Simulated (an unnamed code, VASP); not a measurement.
# ScPt in VASP and in the unnamed code

```
CELL_PARAMETERS angstrom
3.27000 0.01635 0.01635
0.01635 3.27000 0.01635
0.01635 0.01635 3.27000
ATOMIC_POSITIONS crystal
Sc 0.50000 0.50000 0.50000
Pt 0.00000 0.00000 0.00000
```

Change from the starting cell: equal xy, yz and zx shear strains of +1 %, crystal datasets.

Alike in both runs: task electric field gradients; functional LDA; k mesh 10 × 10 × 10; occupations fermi-dirac, width 0.05 eV; no spin polarisation.

|  | VASP | unnamed code |
| --- | --- | --- |
| version | VASP 6.6.1 | unnamed code |
| potentials or method | VASP PAW LDA potentials, release 64 (Sc_sv, Pt), cutoff 520 eV | all-electron PAW with datasets made for the crystal, scalar-relativistic |

|  | VASP | unnamed code | unnamed code less VASP |
| --- | --- | --- | --- |
| pressure (GPa) | -4.8 | -5.4 | -0.58 |
| traceless stress, the component that is largest in VASP (GPa) | -0.48 | -0.46 | +0.015 |
| size of Vzz on the site where it differs most (V/Å²) | 10.9 | 17.5 | +6.61 |

LDA's correlation is that of Perdew and Zunger in VASP and of Perdew and Wang (1992) in the unnamed code. The unnamed code ran all-electron here, and VASP with PAW potentials.

Neither program's run includes spin-orbit coupling.

Run times:

|  | VASP | unnamed code |
| --- | --- | --- |
| wall time | not given | 11 s |
| run on | 1 core | 1 thread |
| processor | AMD EPYC 9R45 (Zen 5) | Intel Xeon 6975P-C (Granite Rapids) |
| launch command | `mpirun -np 1 vasp_std > vasp.out` | `dft run input.yaml --threads 1 --pin off --max-ram 3072MiB --backend cpu --events-out ev --progress --plain --runs-dir out` |

Each run was timed once on a host shared with other jobs, which can slow it. A run may also have computed things that aren't shown. The unnamed code was a development build. These times show the scale of the cost.
